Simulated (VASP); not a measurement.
W9S16 (a cell with a defect), 25 atoms in the cell. The cell holds a defect, 25 atoms: a = 6.308 Å, b = 6.308 Å, c = 12.145 Å, α = 90.00°, β = 90.00°, γ = 120.00°.  This cell differs from its parent crystal: with an interstitial atom, then relaxed in part.

- Program: VASP 6.6.1
- Task: single point
- Functional: PBE
- Dispersion: D3(BJ)
- Potentials or basis: VASP PAW PBE potentials, release 64 (W_sv, S)
- Cutoff: 520 eV
- k mesh: 3 × 3 × 2, shifted
- Occupations: gaussian, width 0.01 eV
- Spin: no spin polarisation
- Dipole correction: no
- Charge: 2
- Further INCAR settings: LREAL = Auto; ALGO = Normal; EDIFF = 1e-07; NBANDS = 129; NELECT = 220.0

Potentials or basis: VASP PAW PBE potentials, release 64 (W_sv, S).

Run with:

```console
$ cat potpaw_PBE.64/W_sv/POTCAR potpaw_PBE.64/S/POTCAR > POTCAR
$ mpirun -np 1 vasp_std > vasp.out
```

Hardware: 1 thread of Intel(R) Xeon(R) Platinum 8259CL CPU @ 2.50GHz (Skylake/Cascade Lake) (shared host).

Problem. Estimate the wall time of this run.

Solution. It took 18 min on 1 thread of Intel(R) Xeon(R) Platinum 8259CL CPU @ 2.50GHz (Skylake/Cascade Lake) (shared host), peak memory 0.64 GiB. Counts: scf iterations 20, k points 9.
